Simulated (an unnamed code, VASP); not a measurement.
# Two plane-wave programs on KCl

Contents of INCAR:

```
SYSTEM = KCl
PREC = Accurate
ENCUT = 500
EDIFF = 1E-6
ISMEAR = 0
SIGMA = 0.01
LREAL = .FALSE.
LASPH = .TRUE.
NELM = 120
ALGO = Normal
ISIF = 2
LWAVE = .FALSE.
LCHARG = .FALSE.
GGA = PE
NBANDS = 24
GGA_COMPAT = .FALSE.
```

Contents of KPOINTS:

```
Automatic mesh
0
G
  6 6 2
  0 0 0
```

The input POSCAR:

```
KCl
1.0
    4.3400788661      0.0000000000      0.0000000000
   -2.1700394331      3.7586185525      0.0000000000
    0.0000000000      0.0000000000      7.6359739997
K Cl
2 2
Direct
    0.0000000000      0.0000000000      0.0000000000
    0.0000000000      0.0000000000      0.5000000000
    0.3333333333      0.6666666667      0.2500000000
    0.6666666667      0.3333333333      0.7500000000
```

Input for the unnamed code:

```yaml
crystal:
  lattice:
    - [4.3400788661, 0.0, 0.0]
    - [-2.1700394331, 3.7586185525, 0.0]
    - [0.0, 0.0, 7.6359739997]
  atoms:
    - { symbol: K, position: [0.0, 0.0, 0.0] }
    - { symbol: K, position: [0.0, 0.0, 0.5] }
    - { symbol: Cl, position: [0.3333333333, 0.6666666667, 0.25] }
    - { symbol: Cl, position: [0.6666666667, 0.3333333333, 0.75] }
kpoints:
  mp_grid: { grid: [6, 6, 2] }
hamiltonian:
  xc: pbe
scf:
  occupations: { method: fixed }
  n_extra_bands: 5
  mixing: { ndim: 30 }
  max_iter: 63
output:
  forces: true
  stress: true
  eigenvalues: true
```

Alike in both runs: task single point; functional PBE; k mesh 6 × 6 × 2; no spin polarisation.

|  | VASP | unnamed code |
| --- | --- | --- |
| version | VASP 6.6.1 | unnamed code |
| potentials or method | VASP PAW PBE potentials, release 64 (K_sv, Cl) | plane waves |
| plane-wave cutoff (eV) | 500 | 420 |
| occupations | gaussian, width 0.01 eV | fixed |
| valence electrons in the cell | 32 | 32 |

|  | VASP | unnamed code | unnamed code less VASP |
| --- | --- | --- | --- |
| gap on the k mesh at the Fermi level (eV) | 5.12 | 5.13 | +0.002 |
| pressure (GPa) | 0.8 | 0.8 | -0.01 |

How long it took:

- unnamed code: 1.3 s of wall time on 4 threads of an Arm Neoverse N1, started by `dft run input.yaml --threads 4 --pin off --max-ram 3686MiB --backend cpu --events-out ev --progress --plain --runs-dir out`.

Each time is that of a single run on a host shared with other jobs, which can slow it. A time includes anything else that the run computed. The unnamed code was a development build.
